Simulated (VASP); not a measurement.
# Mn2B2S (P-3m1) in VASP: notebook, part 2 of 2

VASP 6.6.1.

### Step 4. Single point, PBE, collinear spin, ferromagnetic start

This run uses another cell than the first one, of 12.19 Å³/atom.

Contents of INCAR:

```
PREC = Accurate
ENCUT = 520
EDIFF = 1E-6
ISMEAR = 0
SIGMA = 0.1
LREAL = False
LASPH = True
NELM = 150
ALGO = Normal
ISIF = 2
LWAVE = False
LCHARG = False
ISPIN = 2
MAGMOM = 4 4 0 0 0
LORBIT = 11
LMAXMIX = 4
GGA = PE
NBANDS = 31
```

Contents of KPOINTS:

```
Automatic mesh
0
Gamma
  6 6 4
```

Contents of POSCAR:

```
Mn2B2S
1.0
    3.4025775400      0.0000000000      0.0000000000
   -1.7012887700      2.9467185900      0.0000000000
    0.0000000000      0.0000000000      6.0811904700
Mn B S
2 2 1
Direct
    0.3333333300      0.6666666700      0.6166499900
    0.6666666700      0.3333333300      0.3833500100
    0.6666666700      0.3333333300      0.7180050000
    0.3333333300      0.6666666700      0.2819950000
    0.0000000000      0.0000000000      0.0000000000
```

Started as:

```console
$ cat potpaw_PBE.64/Mn_pv/POTCAR potpaw_PBE.64/B/POTCAR potpaw_PBE.64/S/POTCAR > POTCAR
$ mpirun -np 1 vasp_std > vasp.out
```

Run time: 3.7 min. Hardware: 1 thread of Oxide Virtual Turin-like, shared host; peak memory 0.21 GiB.

It converged, with:

- Free energy: -32.0353 eV
- Pressure: -8.8 GPa
- Largest force: 2.019 eV/Å
- Net moment: 1.57 μB per cell
- Site moments: Mn +0.87; B -0.08; S +0.00 μB
- Valence electrons inside the program's atomic spheres: Mn 11.98; B 1.76; S 3.48

Forces in eV/Å, atoms in the order of the input:
```
Mn   0.000  0.000  2.019
Mn   0.000  0.000 -2.019
B    0.000  0.000  0.128
B    0.000  0.000 -0.128
S    0.000  0.000  0.000
```

Stress tensor (GPa, compression positive):
```
 -5.14   0.00   0.00
  0.00  -5.14   0.00
  0.00   0.00 -16.25
```

Levels at points of the mesh, in eV from the Fermi level:
Spin up:
```csv
k point,band 16,band 17,band 18,band 19,band 20,band 21,band 22,band 23,band 24,band 25
"(0.00, 0.00, 0.00)",-0.95,-0.85,-0.85,-0.52,0.76,0.76,0.86,2.52,4.67,4.67
"(0.50, 0.00, 0.00)",-1.89,-1.09,-1.02,-0.67,-0.24,-0.19,0.31,1.01,2.63,2.70
"(0.00, 0.00, 0.50)",-0.89,-0.89,-0.46,-0.46,-0.27,0.43,0.43,3.75,5.18,5.21
"(0.50, 0.00, 0.50)",-1.35,-1.13,-0.92,-0.81,0.07,0.74,0.74,1.04,1.16,2.27
```
Spin down:
```tsv
k point	band 15	band 16	band 17	band 18	band 19	band 20	band 21	band 22
(0.00, 0.00, 0.00)	-0.75	-0.75	-0.45	-0.45	0.31	1.36	1.36	1.36
(0.50, 0.00, 0.00)	-1.84	-1.38	-0.31	-0.08	-0.08	0.15	0.59	1.06
(0.00, 0.00, 0.50)	-0.80	-0.44	-0.44	-0.30	-0.30	1.06	1.06	1.09
(0.50, 0.00, 0.50)	-1.39	-0.88	-0.59	-0.38	-0.01	0.85	1.15	1.37
```

Caveat: the stress differs along the axes, from -16 to -5 GPa; the run started ferromagnetic, and an antiferromagnetic order may lie lower in energy; forces of over 1 eV/Å act on the atoms, so gaps and moduli don't describe the material at rest.

### Step 5. Relaxation of cell and atoms, PBE

Contents of INCAR:

```
SYSTEM = Mn2B2S
ALGO     = Fast           ! electronic algorithm
EDIFF    = 1E-6           ! SCF threshold, eV
EDIFFG   = -0.01          ! ionic threshold
ENCUT    = 600            ! plane-wave cutoff, eV
GGA      = PE             ! functional
IBRION   = 2              ! ionic algorithm
ISIF     = 3              ! what is computed and relaxed
ISMEAR   = 0              ! smearing method
LASPH    = .TRUE.         ! aspherical terms in the spheres
LCHARG   = .FALSE.        ! write CHGCAR
LREAL    = .FALSE.        ! projectors in reciprocal space
LWAVE    = .FALSE.        ! write WAVECAR
NELM     = 60             ! most SCF steps
NSW      = 100            ! ionic steps
PREC     = Accurate       ! precision mode
SIGMA    = 0.1            ! smearing width, eV
```

Contents of KPOINTS:

```
k-points
0
G
  12 12 8
  0 0 0
```

Contents of POSCAR:

```
Mn2B2S
1.0
    3.4145954726      0.0000000000      0.0000000000
   -1.7072977363      2.9571264229      0.0000000000
    0.0000000000      0.0000000000      5.3920691219
Mn B S
2 2 1
Direct
    0.3333333333      0.6666666667      0.6774167281
    0.6666666667      0.3333333333      0.3225832719
    0.6666666667      0.3333333333      0.6795754538
    0.3333333333      0.6666666667      0.3204245462
    0.0000000000      0.0000000000      0.0000000000
```

Started as:

```console
$ cat potpaw_PBE.64/Mn_pv/POTCAR potpaw_PBE.64/B/POTCAR potpaw_PBE.64/S/POTCAR > POTCAR
$ mpirun -np 1 vasp_std > vasp.out
```

Wall time 17 min (1 thread of Oxide Virtual Turin-like, shared host); peak memory 0.31 GiB.

The run converged. Its results:

```yaml
Free_energy: -33.4593 eV
Relaxed_volume: 10.89 Å³/atom
Relaxed_cell: a = 3.414 Å, b = 3.414 Å, c = 5.392 Å, α = 90.00°, β = 90.00°, γ = 120.00°
Space_group_after_relaxing_to_0.1_Å: P-3m1 (No. 164)
Energy_gained_by_relaxing: 0.0 meV/atom
Ionic_steps: 4
Pressure_after_relaxing: 0.0 GPa
Largest_force_after_relaxing: 0.007 eV/Å
Band_gap_on_the_k_mesh: zero (bands 19 and 20 overlap by 0.34 eV)
```

Forces on the atoms (eV/Å):
```
Mn   0.000  0.000 -0.007
Mn   0.000  0.000  0.007
B    0.000  0.000  0.004
B    0.000  0.000 -0.004
S    0.000  0.000  0.000
```

Stress tensor (GPa, compression positive):
```
 0.05  0.00  0.00
 0.00  0.05  0.00
 0.00  0.00 -0.07
```

Step by step:
```csv
step,energy change (eV),largest force (eV/Å),pressure (GPa),volume (Å³)
1,0.0000,0.0475,0.12,54.45
2,-0.0001,0.0285,-0.20,54.51
3,-0.0001,0.0091,-0.12,54.49
4,-0.0002,0.0073,0.01,54.44
```

Final structure:
```
Mn B S
1.0
     3.41443    0.00000    0.00000
    -1.70721    2.95698    0.00000
     0.00000    0.00000    5.39177
Mn B S
2 2 1
Direct
  0.33333 0.66667 0.67777
  0.66667 0.33333 0.32223
  0.66667 0.33333 0.67993
  0.33333 0.66667 0.32007
  0.00000 0.00000 0.00000
```

Levels at points of the mesh, in eV from the Fermi level:
| k point | band 16 | band 17 | band 18 | band 19 | band 20 | band 21 | band 22 | band 23 |
| --- | --- | --- | --- | --- | --- | --- | --- | --- |
| (0.00, 0.00, 0.00) | -1.52 | -1.43 | -0.77 | -0.77 | 1.29 | 1.32 | 1.32 | 3.34 |
| (0.50, 0.00, 0.00) | -1.35 | -1.34 | -0.53 | -0.29 | -0.25 | 0.11 | 1.27 | 2.01 |
| (0.00, 0.00, 0.50) | -0.81 | -0.53 | -0.23 | -0.23 | 0.04 | 0.04 | 0.10 | 3.96 |
| (0.50, 0.00, 0.50) | -1.66 | -0.79 | -0.68 | -0.66 | 0.43 | 1.22 | 1.44 | 1.61 |

Caveat: the run has no spin polarisation. With open d or f shells a metallic result of PBE can be an artefact of self-interaction; +U or a hybrid may open a gap.

### Step 6. The runs side by side

```csv
task,spin,cell,k mesh,cutoff (eV),gap on the mesh (eV),pressure (GPa),largest force (eV/Å)
single point,off,"a = 3.414, b = 3.414, c = 5.394 Å, angles 90.0, 90.0, 120.0°, 5 atoms, atomic positions A",12 × 12 × 8,520,none,0.1,0.04
single point,"collinear, ferromagnetic start","a = 3.403, b = 3.403, c = 6.081 Å, angles 90.0, 90.0, 120.0°, 5 atoms, atomic positions B",6 × 6 × 4,520,none,-8.8,2.02
relaxation of cell and atoms,off,"relaxed from a = 3.415, b = 3.415, c = 5.392 Å, angles 90.0, 90.0, 120.0°, 5 atoms, atomic positions C",12 × 12 × 8,600,none,0.0,0.01
```

Alike in all rows: level PBE; potentials or basis VASP PAW PBE potentials, release 64 (Mn_pv, B, S); smearing gaussian 0.1 eV.

Caveats: the stress differs along the axes, from -16 to -5 GPa (at least some runs); the run started ferromagnetic, and an antiferromagnetic order may lie lower in energy (at least some runs); forces of over 1 eV/Å act on the atoms, so gaps and moduli don't describe the material at rest (at least some runs).

Absolute energies hang on the potentials; compare differences alone.
